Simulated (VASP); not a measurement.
The system is Pd.

```xyz
1
Lattice="0.0000 1.9400 1.9400 1.9400 0.0000 1.9400 1.9400 1.9400 0.0000" Properties=species:S:1:pos:R:3 pbc="T T T"
Pd    0.0000    0.0000    0.0000
```

| Property | Result |
| --- | --- |
| Program | VASP 6.6.1 |
| Task | relaxation of cell and atoms |
| Functional | PBE |
| Potentials or basis | VASP PAW PBE potentials, release 64 (Pd) |
| Cutoff | 500 eV |
| k mesh | 8 × 8 × 8 |
| Occupations | gaussian, width 0.1 eV |
| Spin | no spin polarisation |

At the start: pressure 9.8 GPa; volume 14.60 Å³/atom.

**Question.** Where does the relaxation end?

**Answer.** Over 3 steps the energy falls by 22.3 meV/atom and the volume is 15.39 Å³/atom (+5.4 %); space group Fm-3m (No. 225, to 0.1 Å) before and after.

The path:
| step | energy change (eV) | largest force (eV/Å) | pressure (GPa) | volume (Å³) |
| --- | --- | --- | --- | --- |
| 1 | 0.0000 | 0.0000 | 9.83 | 14.60 |
| 2 | 0.0195 | 0.0000 | -10.21 | 16.58 |
| 3 | -0.0223 | 0.0000 | -0.16 | 15.39 |

Final structure:
```
Pd
1.0
     0.00000    1.97413    1.97413
     1.97413    0.00000    1.97413
     1.97413    1.97413    0.00000
Pd
1
Direct
  0.00000 0.00000 0.00000
```

Time and hardware: the PBE cell relaxation behind this took 10 s (wall time) on one MPI rank of Intel Xeon 8481C. The command was `mpirun -np 1 vasp_std > vasp.out`. The host was shared with other jobs.
